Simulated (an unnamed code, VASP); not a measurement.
SBr3: VASP beside the unnamed code

INCAR

```
  PREC = Accurate
  ENCUT = 520
  EDIFF = 1E-7
  ISMEAR = -1
  SIGMA = 0.05
  LREAL = False
  LASPH = True
  NELM = 80
  ALGO = Normal
  ISIF = 2
  LWAVE = False
  LCHARG = False
  GGA = PE
  NBANDS = 22
```

KPOINTS

```
regular mesh
0
Gamma
  10 10 10
```

The input POSCAR:

```
SBr3
1.0
   -1.9152790401      1.9152790401      8.0108881677
    1.9152790401     -1.9152790401      8.0108881677
    1.9152790401      1.9152790401     -8.0108881677
Br S
3 1
Direct
    0.5000000000      0.5000000000      0.0000000000
    0.2500000000      0.7500000000      0.5000000000
    0.7500000000      0.2500000000      0.5000000000
    0.0000000000      0.0000000000      0.0000000000
```

The input input.yaml:

```yaml
crystal:
  lattice:
    - [-1.9152790401, 1.9152790401, 8.0108881677]
    - [1.9152790401, -1.9152790401, 8.0108881677]
    - [1.9152790401, 1.9152790401, -8.0108881677]
  atoms:
    - { symbol: Br, position: [0.5, 0.5, 0.0] }
    - { symbol: Br, position: [0.25, 0.75, 0.5] }
    - { symbol: Br, position: [0.75, 0.25, 0.5] }
    - { symbol: S, position: [0.0, 0.0, 0.0] }
hamiltonian:
  xc: pbe
  pseudopotentials: { kind: paw }
kpoints:
  mp_grid: { grid: [10, 10, 10] }
scf:
  occupations: { method: fermi_dirac, width: 0.05 }
output:
  forces: true
  stress: true
  eigenvalues: true
```

Alike in both runs: task single point; functional PBE; k mesh 10 × 10 × 10; occupations fermi-dirac, width 0.05 eV; no spin polarisation.

|  | VASP | unnamed code |
| --- | --- | --- |
| version | VASP 6.6.1 | unnamed code |
| potentials or method | VASP PAW PBE potentials, release 64 (Br, S) | unnamed-code PAW |
| plane-wave cutoff (eV) | 520 | 420 |
| valence electrons in the cell | 27 | 27 |

```csv
,VASP,unnamed code,unnamed code less VASP
gap on the k mesh at the Fermi level (eV),none,none,-
pressure (GPa),1.8,1.8,+0.01
"traceless stress, the component that is largest in VASP (GPa)",-1.46,-1.46,+0.002
```

A gap of «none» marks a metal or a gap that the smearing closes.

Time and hardware:

- unnamed code: 5 s of wall time on 2 threads of an Arm Neoverse V2, started by `dft run input.yaml --threads 2 --pin off --max-ram 5120MiB --backend cpu --events-out ev --progress --plain --runs-dir out`.

Each time is that of a single run on a shared host, so it is rough. A time includes anything else that the run computed. The unnamed code was a development build.
